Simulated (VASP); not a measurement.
Here is a VASP 6.6.1 calculation.

File INCAR:

```
  ALGO = Normal
  DIPOL = 0.5 0.5 0.500
  EDIFF = 1E-6
  ENCUT = 520
  GGA = PE
  GGA_COMPAT = False
  IDIPOL = 3
  ISIF = 2
  ISMEAR = 0
  IVDW = 12
  LASPH = True
  LCHARG = False
  LDIPOL = True
  LREAL = False
  LWAVE = False
  NBANDS = 20
  NELM = 120
  NELMDL = -8
  PREC = Accurate
  SIGMA = 0.02
```

KPOINTS

```
k-points
0
Gamma
  9 9 1
```

The input POSCAR:

```
SnO2
1.0
    3.3870000000      0.0000000000      0.0000000000
   -1.6935000000      2.9332280426      0.0000000000
    0.0000000000      0.0000000000     32.0000000000
Sn O
1 2
Direct
    0.0000000000      0.0000000000      0.5000000000
    0.3333333333      0.6666666667      0.5350312500
    0.6666666667      0.3333333333      0.4649687500
```

Potentials or basis: VASP PAW PBE potentials, release 64 (Sn_d, O).

Launch:

```sh
$ cat potpaw_PBE.64/Sn_d/POTCAR potpaw_PBE.64/O/POTCAR > POTCAR
$ mpirun -np 1 vasp_std > vasp.out
```

(1) Estimate the largest force.

(2) What does it give for the dispersion energy per atom?

## Answers

(1) 1.751 eV/Å.

(2) -0.104 eV.

Run time: the PBE+D3(BJ) single point behind this (3 atoms in its input) took 4.3 min on one MPI rank of Intel Xeon 8481C. The host was shared with other jobs, which can slow a run.
